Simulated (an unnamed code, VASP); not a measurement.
# Si: VASP beside the unnamed code

```xyz
17
Lattice="0.0000 5.4300 5.4300 5.4300 0.0000 5.4300 5.4300 5.4300 0.0000" Properties=species:S:1:pos:R:3 pbc="T T T"
Si   -0.0042    0.0038   -0.0040
Si    1.3564    1.3239    1.3577
Si    2.7333    2.6960   -0.0208
Si    4.1063    4.0724    1.3567
Si    2.7184    0.0054    2.7190
Si    4.0727    1.3576    4.0726
Si    5.4250    2.7114    2.7183
Si    6.7852    4.0747    4.0371
Si   -0.0231    2.6947    2.7350
Si    1.3560    4.0719    4.1061
Si    2.7321    5.4491    2.7325
Si    4.0664    6.7891    4.0689
Si    2.7181    2.7110    5.4248
Si    4.0361    4.0741    6.7859
Si    5.4042    5.4543    5.4051
Si    6.7847    6.8223    6.7848
Si    6.7816    4.0741    6.7840
```

Alike in both runs: functional LDA; k mesh 2 × 2 × 2; occupations fermi-dirac, width 0.02 eV; no spin polarisation.

The unnamed code relaxed the structure, and its values are those at the end. VASP's run is a single point on that final structure, the one shown.

|  | VASP | unnamed code |
| --- | --- | --- |
| version | VASP 6.6.1 | unnamed code |
| potentials or method | VASP PAW LDA potentials, release 64 (Si), cutoff 400 eV | scalar-relativistic, plane waves, PAW |
| valence electrons in the cell | 68 | 68 |

VASP gave:

```
rms of the force components (eV/Å) : 0.013
```

Question: Which values does the unnamed code return?

Answer: rms of the force components (eV/Å): 0.012.

LDA's correlation is that of Perdew and Zunger in VASP and of Perdew and Wang (1992) in the unnamed code.

The k mesh is coarse, so the values compare programs but aren't converged.

Cost of the runs:

|  | VASP | unnamed code |
| --- | --- | --- |
| wall time | not given | 16 s |
| run on | 1 core | 1 thread |
| processor | Intel Xeon 6975P-C (Granite Rapids) | Arm Neoverse V2 |
| launch command | `mpirun -np 1 vasp_std > vasp.out` | `dft run input.yaml --threads 1 --pin off --max-ram 3072MiB --backend cpu --events-out ev --progress --plain --runs-dir out` |

Each run was timed once on a shared host, so it is rough. The unnamed code's time covers its whole relaxation, of 4 steps. The unnamed code was a development build. These times show the scale of the cost.
